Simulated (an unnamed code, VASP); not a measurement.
# Si in VASP and in the unnamed code

```
Si
1.0
    -3.28971    3.28971    1.89818
     3.28971   -3.28971    1.89818
     3.28971    3.28971   -1.89818
Si
4
Direct
  0.17861 0.17861 0.35722
  0.82139 0.82139 0.64278
  0.17861 0.82139 0.00000
  0.82139 0.17861 0.00000
```

Change from the starting cell: mode 4 frozen in at +0.000 Å, equal normal strain along x, y and z -0.0167.

Alike in both runs: task single point; functional PBE; k mesh 10 × 10 × 10; occupations gaussian, width 0.05 eV; no spin polarisation.

```csv
,VASP,unnamed code
version,VASP 6.6.1,unnamed code
potentials or method,"VASP PAW PBE potentials, release 64 (Si)","scalar-relativistic, plane waves, PAW"
plane-wave cutoff (eV),520,420
valence electrons in the cell,16,16
```

The unnamed code gave:

```
gap on the k mesh at the Fermi level (eV)                     : 0.25
least direct gap on the mesh (eV)                             : 0.38
pressure (GPa)                                                : 4.6
traceless stress, the component that is largest in VASP (GPa) : 0.16
rms of the force components (eV/Å)                            : 0.044
```

Task: What did VASP give for the same quantities?

Result: gap on the k mesh at the Fermi level (eV): 0.25; least direct gap on the mesh (eV): 0.38; pressure (GPa): 4.6; traceless stress, the component that is largest in VASP (GPa): 0.14; rms of the force components (eV/Å): 0.044.

Atom by atom the forces differ by 0.000 eV/Å (rms over components). With one functional, cell and mesh, what is left measures potentials, basis and numerics.

How long it took:

|  | VASP | unnamed code |
| --- | --- | --- |
| wall time | not given | 11 s |
| run on | 1 core | 1 thread |
| processor | Intel Xeon 8259CL | Intel Xeon Platinum 8488C (Sapphire Rapids) |
| launch command | `mpirun -np 1 vasp_std > vasp.out` | `dft run input.yaml --threads 1 --pin off --max-ram 2048MiB --backend cpu --events-out ev --progress --plain --runs-dir out` |

Each time is that of a single run on a host shared with other jobs, which can slow it. A run may also have computed things that aren't shown. The unnamed code was a development build. These times show the scale of the cost.
